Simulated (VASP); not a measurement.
A run of VASP 6.6.1 is set up as follows.

Contents of POSCAR:

```
YB6
1.0
    4.1130000000      0.0000000000      0.0000000000
    0.0000000000      4.1130000000      0.0000000000
    0.0000000000      0.0000000000      4.1130000000
Y B
1 6
Direct
    0.0000000000      0.0000000000      0.0000000000
    0.2070000000      0.5000000000      0.5000000000
    0.5000000000      0.2070000000      0.5000000000
    0.5000000000      0.5000000000      0.2070000000
    0.5000000000      0.5000000000      0.7930000000
    0.5000000000      0.7930000000      0.5000000000
    0.7930000000      0.5000000000      0.5000000000
```

INCAR.step1

```
PREC     = Accurate       # precision mode
ENCUT    = 550            # plane-wave cutoff, eV
ISMEAR   = -1             # smearing method
SIGMA    = 0.15           # smearing width, eV
LREAL    = F              # projectors in reciprocal space
LASPH    = T              # aspherical terms in the spheres
NELM     = 120            # most SCF steps
NBANDS   = 24             # bands
GGA      = PE             # functional
ALGO     = Normal         # electronic algorithm
EDIFF    = 1E-5           # SCF threshold, eV
LWAVE    = T              # write WAVECAR
LCHARG   = F              # write CHGCAR
GGA_COMPAT= F
```

Contents of INCAR.step2:

```
PREC     = Accurate       # precision mode
ENCUT    = 550            # plane-wave cutoff, eV
EDIFF    = 1E-6           # SCF threshold, eV
ISMEAR   = -1             # smearing method
SIGMA    = 0.15           # smearing width, eV
LREAL    = F              # projectors in reciprocal space
LASPH    = T              # aspherical terms in the spheres
NELM     = 120            # most SCF steps
ALGO     = Normal         # electronic algorithm
ISIF     = 2              # what is computed and relaxed
LWAVE    = F              # write WAVECAR
LCHARG   = F              # write CHGCAR
METAGGA  = R2SCAN         # meta-GGA
LMIXTAU  = T            
NBANDS   = 24             # bands
ISTART   = 1            
GGA_COMPAT= F
```

KPOINTS

```
Automatic mesh
0
Gamma
  7 7 7
```

Potentials or basis: VASP PAW PBE potentials, release 64 (Y_sv, B).

Run with:

```console
$ cat potpaw_PBE.64/Y_sv/POTCAR potpaw_PBE.64/B/POTCAR > POTCAR
$ cp INCAR.step1 INCAR
$ mpirun -np 1 vasp_std > vasp.out
$ cp INCAR.step2 INCAR
$ mpirun -np 1 vasp_std > vasp.out
```

**Question.** What does it give for the band gap on the k mesh?

**Answer.** Zero (an odd number of electrons rules out a gap without spin polarisation).

**Question.** Predict the pressure.

**Answer.** 0.0 GPa.

Forces on the atoms (eV/Å):
```
Y    0.000  0.000  0.000
B   -2.238  0.000  0.000
B    0.000 -2.238  0.000
B    0.000  0.000 -2.238
B    0.000  0.000  2.238
B    0.000  2.238  0.000
B    2.238  0.000  0.000
```

Caveat: the PAW data sets were made with another functional, which shifts forces and pressure a little; an odd number of electrons without spin polarisation forces a metal; a magnetic or distorted state may lie lower.

Run time: the r2SCAN single point behind this (7 atoms in its input) took 2.4 min of wall time on one MPI rank of Intel Xeon Platinum 8259CL (Skylake/Cascade Lake). The host was shared with other jobs, which can slow a run.
